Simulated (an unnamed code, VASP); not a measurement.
This is a calculation of ZnO for VASP 6.6.1.

POSCAR

```
ZnO
1.0
    3.2493080000      0.0000000000      0.0000000000
   -1.6246540000      2.8139832727      0.0000000000
    0.0000000000      0.0000000000      5.2057090000
Zn O
2 2
Direct
    0.6666666667      0.3333333333      0.0000000000
    0.3333333333      0.6666666667      0.5000000000
    0.3333333333      0.6666666667      0.8790100000
    0.6666666667      0.3333333333      0.3790100000
```

The input INCAR.step1:

```
SYSTEM = ZnO
PREC     = Accurate       ! precision mode
ENCUT    = 1000           ! plane-wave cutoff, eV
EDIFF    = 1E-5           ! SCF threshold, eV
ISMEAR   = -1             ! smearing method
SIGMA    = 0.05           ! smearing width, eV
LREAL    = .FALSE.        ! projectors in reciprocal space
LASPH    = .TRUE.         ! aspherical terms in the spheres
NELM     = 120            ! most SCF steps
ALGO     = Normal         ! electronic algorithm
ISIF     = 2              ! what is computed and relaxed
LWAVE    = .TRUE.         ! write WAVECAR
GGA      = PE             ! functional
NBANDS   = 26             ! bands
GGA_COMPAT= .FALSE.
```

INCAR.step2

```
SYSTEM = ZnO
PREC     = Accurate       ! precision mode
ENCUT    = 1000           ! plane-wave cutoff, eV
EDIFF    = 1E-6           ! SCF threshold, eV
ISMEAR   = -1             ! smearing method
SIGMA    = 0.05           ! smearing width, eV
LREAL    = .FALSE.        ! projectors in reciprocal space
LASPH    = .TRUE.         ! aspherical terms in the spheres
NELM     = 120            ! most SCF steps
ALGO     = Normal         ! electronic algorithm
ISIF     = 2              ! what is computed and relaxed
LWAVE    = .FALSE.        ! write WAVECAR
LCHARG   = .TRUE.         ! write CHGCAR
GGA      = PE             ! functional
LHFCALC  = .TRUE.         ! exact exchange
AEXX     = 0.15           ! exact-exchange fraction
HFSCREEN = 0.2078699      ! screening, 1/A
PRECFOCK = Normal       
LELF     = .TRUE.         ! ELF
LVHAR    = .TRUE.       
ISTART   = 1            
NBANDS   = 26             ! bands
GGA_COMPAT= .FALSE.
```

Contents of KPOINTS:

```
regular mesh
0
G
  5 5 3
  0 0 0
```

Potentials or basis: VASP PAW PBE potentials, release 64 (Zn, O_h).

Run with:

```sh
$ cat potpaw_PBE.64/Zn/POTCAR potpaw_PBE.64/O_h/POTCAR > POTCAR
$ cp INCAR.step1 INCAR
$ mpirun -np 1 vasp_std > vasp.out
$ cp INCAR.step2 INCAR
$ mpirun -np 1 vasp_std > vasp.out
```

Problem. Translate it to the unnamed code. Potentials there: unnamed-code PAW.

Solution. As run (the cutoff follows the program's own potentials):

Contents of input.yaml:

```yaml
crystal:
  lattice:
    - [3.249308, 0.0, 0.0]
    - [-1.624654, 2.8139832727, 0.0]
    - [0.0, 0.0, 5.205709]
  atoms:
    - { symbol: Zn, position: [0.6666666667, 0.3333333333, 0.0] }
    - { symbol: Zn, position: [0.3333333333, 0.6666666667, 0.5] }
    - { symbol: O, position: [0.3333333333, 0.6666666667, 0.87901] }
    - { symbol: O, position: [0.6666666667, 0.3333333333, 0.37901] }
hamiltonian:
  xc:
    exchange: pbe
    correlation: pbe
    exx: { coeff: 0.15, omega: 0.2078699 }
  pseudopotentials: { kind: paw }
kpoints:
  mp_grid: { grid: [5, 5, 3] }
scf:
  occupations: { method: fermi_dirac, width: 0.05 }
output:
  forces: true
  stress: true
  eigenvalues: true
```

Potentials or basis: unnamed-code PAW.

The run is started by

```console
$ dft run input.yaml --threads 1 --pin off --max-ram 3584MiB --backend cpu --events-out ev --progress --plain --runs-dir out
```

Both were run:

|  | VASP | unnamed code | unnamed code less VASP |
| --- | --- | --- | --- |
| gap on the k mesh at the Fermi level (eV) | 1.79 | 1.82 | +0.031 |
| least direct gap on the mesh (eV) | 1.79 | 1.82 | +0.031 |
| rms of the force components (eV/Å) | 0.045 | 0.043 | -0.0021 |

VASP's potentials were made for PBE, not for PBE-based screened hybrid. Atom by atom the forces differ by 0.002 eV/Å (rms over components). With one functional, cell and mesh, what is left measures potentials, basis and numerics.

The k mesh is coarse, so the values compare programs but aren't converged. Noted on the unnamed code's run: odd divisions of the mesh miss points on the zone boundary, where band edges often lie, so the gap on the mesh can be too wide.

Time and hardware:

|  | VASP | unnamed code |
| --- | --- | --- |
| wall time | not given | 19 s |
| run on | 1 core | 1 thread |
| processor | Intel Xeon Platinum 8259CL (Skylake/Cascade Lake) | Intel Xeon at 2.3 GHz |
| launch command | `mpirun -np 1 vasp_std > vasp.out` | `dft run input.yaml --threads 1 --pin off --max-ram 3584MiB --backend cpu --events-out ev --progress --plain --runs-dir out` |

Each run was timed once on a host shared with other jobs, which can slow it. A time includes anything else that the run computed. The unnamed code was a development build. These times show the scale of the cost.
